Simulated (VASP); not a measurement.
Here is a VASP 6.6.1 calculation.

INCAR

```
PREC = Accurate
ENCUT = 600
EDIFF = 1E-8
ISMEAR = 0
SIGMA = 0.01
LREAL = False
LASPH = True
NELM = 60
ALGO = Normal
ISIF = 3
LWAVE = False
LCHARG = False
IBRION = 6
NFREE = 2
POTIM = 0.015
NSW = 1
```

KPOINTS

```
Automatic mesh
0
Gamma
  12 12 12
```

The input POSCAR:

```
Si
1.0
    0.0000000000      2.5943464380      2.5943464380
    2.5943464380      0.0000000000      2.5943464380
    2.5943464380      2.5943464380      0.0000000000
Si
2
Direct
    0.5000000000      0.5000000000      0.5000000000
    0.7500000000      0.7500000000      0.7500000000
```

Potentials or basis: VASP PAW LDA potentials, release 64 (Si).

Launch:

```console
$ cat potpaw_LDA.64/Si/POTCAR > POTCAR
$ mpirun -np 1 vasp_std > vasp.out
```

Estimate the elastic constants C11, C12, C44.

216, 125, 78 GPa.

Predict the Voigt bulk modulus.

155 GPa.

Predict the highest phonon frequency at Γ.

579 cm⁻¹.

Phonon frequencies in cm⁻¹ (negative: imaginary):
| q point | frequencies |
| --- | --- |
| (0.000, 0.000, 0.000) | 0 0 0 579 579 579 |

Note on the elastic constants: the cell is under a pressure of 15.1 GPa, the mean of the first three numbers on OUTCAR's first "in kB" line. By convention, VASP's IBRION = 6 tables give the curvature of the energy in logarithmic strain, while the moduli and stability follow from the slopes of stress against strain. In a stressed cell the two differ by the pressure in the nine constants of the upper-left block (C11, C12, …, C33). So 15.1 GPa was added to those nine, and the others, such as C44, are unchanged. That makes C11 216 GPa in place of 201, and the Voigt bulk modulus 155 GPa in place of 140.

Caveat: the cell is under stress, which shifts elastic constants.

Cost: the LDA elastic-constant run behind this (2 atoms in its input) needed 32 min of wall time on one MPI rank of Intel Xeon 8259CL. The host was shared, so the time is rough.
